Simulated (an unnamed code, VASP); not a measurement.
Two plane-wave programs on Ir

```
CELL_PARAMETERS angstrom
2.57011 0.00000 0.00000
0.00000 2.57011 0.00000
0.00000 0.00000 2.57174
ATOMIC_POSITIONS crystal
Ir 0.50000 0.50000 0.00000
```

Alike in both runs: functional PBE; k mesh 22 × 22 × 20; occupations gaussian, width 0.1 eV; no spin polarisation.

The unnamed code relaxed the structure, and its values are those at the end. VASP's run is a single point on that final structure, the one shown.

|  | VASP | unnamed code |
| --- | --- | --- |
| version | VASP 6.6.1 | unnamed code |
| potentials or method | VASP PAW PBE potentials, release 64 (Ir) | scalar-relativistic, plane waves, PAW |
| plane-wave cutoff (eV) | 520 | 420 |
| valence electrons in the cell | 9 | 17 |

```tsv
	VASP	unnamed code	unnamed code less VASP
gap on the k mesh at the Fermi level (eV)	none	none	-
pressure (GPa)	0.1	0.0	-0.16
```

A gap of «none» marks a metal or a gap that the smearing closes. VASP's potentials hold 9 valence electrons a cell and the unnamed code's 17, so a difference there can come from the potentials and not from the codes.

Neither program's run includes spin-orbit coupling.

Cost of the runs:

|  | unnamed code | VASP |
| --- | --- | --- |
| wall time | 133 s | not given |
| run on | 1 thread | 1 core |
| processor | Intel Xeon at 2.5 GHz (Skylake/Cascade Lake) | Intel Xeon 6975P-C (Granite Rapids) |
| launch command | `dft run input.yaml --threads 1 --pin off --max-ram 2560MiB --backend cpu --events-out ev --progress --plain --runs-dir out` | `mpirun -np 1 vasp_std > vasp.out` |

Each run was timed once on a host shared with other jobs, which can slow it. The unnamed code's time covers its whole relaxation, of 5 steps. The unnamed code was a development build. These times show the scale of the cost.
